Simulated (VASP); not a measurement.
A run of VASP 6.6.1 is set up as follows.

INCAR

```
SYSTEM = Al3Ni2Pd
PREC = Accurate ; ENCUT = 520
EDIFF = 1E-6 ; ISMEAR = 0
SIGMA = 0.2 ; LREAL = .FALSE.
LASPH = .TRUE. ; NELM = 80
ALGO = Fast ; ISIF = 2
LWAVE = .FALSE. ; LCHARG = .FALSE.
GGA = PE ; NBANDS = 51
```

The input KPOINTS:

```
Automatic mesh
0
G
  6 4 4
  0 0 0
```

Contents of POSCAR:

```
Al3Ni2Pd
1.0
   -4.1888954683     -0.0005440253     -0.0014040252
   -0.0017783612     -0.0017038169     -5.1476346283
   -0.0011243807     -7.2367495042     -0.0024478576
Al Ni Pd
6 4 2
Direct
    0.0000292894      0.8174197198      0.6665659029
    0.4999052555      0.8169541865      0.1665833343
    0.5000965194      0.1830775553      0.8334482125
   -0.0001025316      0.1825547050      0.3334546735
    0.0000779563      0.5000041644     -0.0000473937
    0.4999432382      0.5000012419      0.5000171262
    0.0000574764      0.3338609371      0.6667056433
    0.4999956231      0.3333185714      0.1669625511
    0.5002454258      0.6668468560      0.8330835069
   -0.0002455477      0.6659584638      0.3331962002
    0.0000151488      0.0000076874      0.0000188338
    0.4999821464     -0.0000040888      0.5000114089
```

Potentials or basis: VASP PAW PBE potentials, release 64 (Al, Ni, Pd).

The run is started by

```bash
$ cat potpaw_PBE.64/Al/POTCAR potpaw_PBE.64/Ni/POTCAR potpaw_PBE.64/Pd/POTCAR > POTCAR
$ mpirun -np 1 vasp_std > vasp.out
```

What does it give for the band gap on the k mesh?

Zero (band 39 reaches 11.91 eV, above the bottom of band 40 at 9.29 eV).

Predict the pressure.

-0.1 GPa.

Forces on the atoms (eV/Å):
```
Al  -0.001 -0.001  0.003
Al  -0.001 -0.002 -0.002
Al   0.002  0.003  0.000
Al  -0.003  0.004 -0.001
Al   0.000 -0.001  0.000
Al   0.000  0.000  0.000
Ni   0.001  0.002  0.009
Ni   0.002  0.007  0.006
Ni   0.003 -0.006 -0.003
Ni  -0.004 -0.006 -0.013
Pd   0.000  0.000  0.000
Pd   0.001  0.000  0.000
```

Spin polarisation is off, so any magnetic state and its effect on volume and gap are missing.

The PBE single point behind this (12 atoms in its input) took 15 min on one MPI rank of AMD EPYC 7R13 (Zen 3). The host was shared with other jobs.
